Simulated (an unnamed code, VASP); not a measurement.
BeB2 in VASP and in the unnamed code

The input INCAR:

```
  PREC = Accurate
  ENCUT = 600
  EDIFF = 1E-7
  ISMEAR = 0
  SIGMA = 0.1
  LREAL = False
  LASPH = True
  NELM = 120
  ALGO = Normal
  ISIF = 3
  LWAVE = False
  LCHARG = False
  GGA = PE
  IBRION = 2
  NSW = 90
  EDIFFG = -0.04
  GGA_COMPAT = False
  NELMIN = 4
```

KPOINTS

```
regular mesh
0
Gamma
  4 4 8
```

POSCAR

```
BeB2
1.0
    3.9710061100      0.0000000000      0.0000000000
    0.0000000000      4.4483723300      0.0000000000
    0.0000000000      0.0000000000      2.1781545000
Be B
2 4
Direct
    0.0000000000      0.0000000000      0.0000000000
    0.5000000000      0.5000000000      0.5000000000
    0.1882000000      0.6437000000      0.0000000000
    0.8118000000      0.3563000000      0.0000000000
    0.6882000000      0.8563000000      0.5000000000
    0.3118000000      0.1437000000      0.5000000000
```

Input for the unnamed code:

```yaml
crystal:
  lattice:
    - [3.97100611, 0.0, 0.0]
    - [0.0, 4.44837233, 0.0]
    - [0.0, 0.0, 2.1781545]
  atoms:
    - { symbol: Be, position: [0.0, 0.0, 0.0] }
    - { symbol: Be, position: [0.5, 0.5, 0.5] }
    - { symbol: B, position: [0.1882, 0.6437, 0.0] }
    - { symbol: B, position: [0.8118, 0.3563, 0.0] }
    - { symbol: B, position: [0.6882, 0.8563, 0.5] }
    - { symbol: B, position: [0.3118, 0.1437, 0.5] }
basis:
  ecutwfc: 420
kpoints:
  mp_grid: { grid: [4, 4, 8] }
hamiltonian:
  xc: pbe
scf:
  occupations: { method: gaussian, width: 0.1 }
  lower_state_search: "off"
output:
  forces: true
  stress: true
  eigenvalues: true
relax:
  adjacent_minimum: "off"
  f_tol: 0.04
  max_steps: 70
  cell: { stress_tol: 0.4 }
```

Alike in both runs: task relaxation of cell and atoms; functional PBE; k mesh 4 × 4 × 8; occupations gaussian, width 0.1 eV; no spin polarisation.

|  | VASP | unnamed code |
| --- | --- | --- |
| version | VASP 6.6.1 | unnamed code |
| potentials or method | VASP PAW PBE potentials, release 64 (Be, B) | scalar-relativistic, plane waves, PAW |
| plane-wave cutoff (eV) | 600 | 420 |
| valence electrons in the cell | 16 | 16 |

The unnamed code gave:

* gap on the k mesh at the Fermi level, each at its own relaxed structure (eV): none
* relaxed volume (Å³/atom): 7.66
* relaxed length of the cell vector where the two differ most in proportion (Å): 4.654

Estimate VASP's values.

gap on the k mesh at the Fermi level, each at its own relaxed structure (eV): none; relaxed volume (Å³/atom): 7.68; relaxed length of the cell vector where the two differ most in proportion (Å): 4.658.

A gap of «none» marks a metal or a gap that the smearing closes.

The k mesh is coarse, so the values compare programs but aren't converged. Noted on VASP's run: the volume moved by over 15 %.

Run times:

|  | VASP | unnamed code |
| --- | --- | --- |
| wall time | not given | 31 s |
| run on | 1 core | 1 thread |
| processor | Intel Xeon 8481C | Arm Neoverse V1 |
| launch command | `mpirun -np 1 vasp_std > vasp.out` | `dft run input.yaml --threads 1 --pin off --max-ram 2048MiB --backend cpu --events-out ev --progress --plain --runs-dir out` |

Each run was timed once on a host shared with other jobs, which can slow it. The unnamed code's time covers its whole relaxation, of 15 steps. The unnamed code was a development build.
